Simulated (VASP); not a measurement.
Set up this calculation in VASP 6.6.1, as the native input.

| Property | Result |
| --- | --- |
| Task | single point |
| Functional | r2SCAN |
| Potentials or basis | VASP PAW PBE potentials, release 64 (In_d, As_d) |
| Cutoff | 560 eV |
| k mesh | 8 × 8 × 8 |
| Occupations | fermi-dirac, width 0.02 eV |
| Spin | no spin polarisation |
| Dipole correction | no |
| Further INCAR settings | ALGO = Normal; EDIFF = 1e-06; NBANDS = 21 |

Crystal: InAs.

```xyz
2
Lattice="0.0315 3.0555 3.0555 3.0555 0.0315 3.0555 3.0555 3.0555 0.0315" Properties=species:S:1:pos:R:3 pbc="T T T"
In    0.0052    0.0052    0.0052
As    1.5305    1.5305    1.5305
```

This cell differs from its parent crystal: epitaxial 111 strain -1.0%.

The input as run:

POSCAR

```
InAs
1.0
    0.0314974636      3.0555420319      3.0555420319
    3.0555420319      0.0314974636      3.0555420319
    3.0555420319      3.0555420319      0.0314974636
In As
1 1
Direct
    0.0008427780      0.0008427780      0.0008427780
    0.2491572220      0.2491572220      0.2491572220
```

INCAR.step1

```
  ALGO = Normal
  EDIFF = 1E-5
  ENCUT = 560
  GGA = PE
  GGA_COMPAT = False
  ISMEAR = -1
  LASPH = True
  LCHARG = False
  LREAL = False
  LWAVE = True
  NBANDS = 21
  NELM = 120
  PREC = Accurate
  SIGMA = 0.02
```

INCAR.step2

```
  ALGO = Normal
  EDIFF = 1E-6
  ENCUT = 560
  GGA_COMPAT = False
  ISIF = 2
  ISMEAR = -1
  ISTART = 1
  LASPH = True
  LCHARG = False
  LMIXTAU = True
  LREAL = False
  LWAVE = False
  METAGGA = R2SCAN
  NBANDS = 21
  NELM = 120
  PREC = Accurate
  SIGMA = 0.02
```

KPOINTS

```
k-points
0
Gamma
  8 8 8
```

Potentials or basis: VASP PAW PBE potentials, release 64 (In_d, As_d).

The run is started by

```bash
$ cat potpaw_PBE.64/In_d/POTCAR potpaw_PBE.64/As_d/POTCAR > POTCAR
$ cp INCAR.step1 INCAR
$ mpirun -np 1 vasp_std > vasp.out
$ cp INCAR.step2 INCAR
$ mpirun -np 1 vasp_std > vasp.out
```

It gave:

```json
{
  "Pressure": "0.9 GPa",
  "Band gap on the k mesh": "0.12 eV"
}
```

Caveat: the cell differs from its parent crystal (epitaxial 111 strain -1.0%); semilocal functionals underestimate gaps, and a narrow one can read as zero; the PAW data sets were made with another functional, which shifts forces and pressure a little; spin-orbit coupling is left out, which moves the levels of the heavy elements.

Wall time 3.6 min on 1 thread of Intel(R) Xeon(R) Platinum 8375C CPU @ 2.90GHz (Ice Lake), with other jobs on the host, peak memory 0.27 GiB.
